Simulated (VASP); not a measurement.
Set up this calculation in VASP 6.6.1, as the native input.

```yaml
Task: single point
Functional: PBE
Potentials_or_basis: VASP PAW PBE potentials, release 64 (Ge_d, Pd)
Cutoff: 500 eV
k_mesh: 3 × 3 × 3
Occupations: gaussian, width 0.2 eV
Spin: no spin polarisation
Dipole_correction: no
Further_INCAR_settings: ALGO = Normal; EDIFF = 1e-06; NBANDS = 56
```

The structure of Ge6Pd lies in POSCAR:

```
Ge6Pd
1.0
    5.1953453490      0.0000000000      0.0000000000
    0.0000000000      5.1953453490      0.0000000000
    0.0000000000      0.0000000000      5.9987764684
Ge Pd
6 1
Direct
    0.7612992621      0.5000000000      0.8403127269
    0.2387007379      0.5000000000      0.8403127269
    0.5000000000      0.2387007379      0.1596872731
    0.5000000000      0.7612992621      0.1596872731
    0.0000000000      0.0000000000      0.0000000000
    0.0000000000      0.0000000000      0.5000000000
    0.5000000000      0.5000000000      0.5000000000
```

The cell was generated, and may not be a known phase.

One way to write it, as run:

INCAR

```
ALGO     = Normal         # electronic algorithm
EDIFF    = 1E-6           # SCF threshold, eV
ENCUT    = 500            # plane-wave cutoff, eV
GGA      = PE             # functional
GGA_COMPAT= F            
ISIF     = 2              # what is computed and relaxed
ISMEAR   = 0              # smearing method
LASPH    = T              # aspherical terms in the spheres
LCHARG   = F              # write CHGCAR
LREAL    = F              # projectors in reciprocal space
LWAVE    = F              # write WAVECAR
NBANDS   = 56             # bands
NELM     = 120            # most SCF steps
PREC     = Accurate       # precision mode
SIGMA    = 0.2            # smearing width, eV
```

KPOINTS

```
k-points
0
Gamma
  3 3 3
```

Potentials or basis: VASP PAW PBE potentials, release 64 (Ge_d, Pd).

Run with:

```console
$ cat potpaw_PBE.64/Ge_d/POTCAR potpaw_PBE.64/Pd/POTCAR > POTCAR
$ mpirun -np 1 vasp_std > vasp.out
```

Results of the run:

```
Pressure               : 0.1 GPa
Largest force          : 0.017 eV/Å
Band gap on the k mesh : zero (bands 47 and 48 overlap by 0.34 eV)
```

Caveat: the k points lie up to 0.40 Å⁻¹ apart.

Run time: 73 s on 1 thread of Intel Xeon 8481C, with other jobs on the host, peak memory 0.26 GiB.
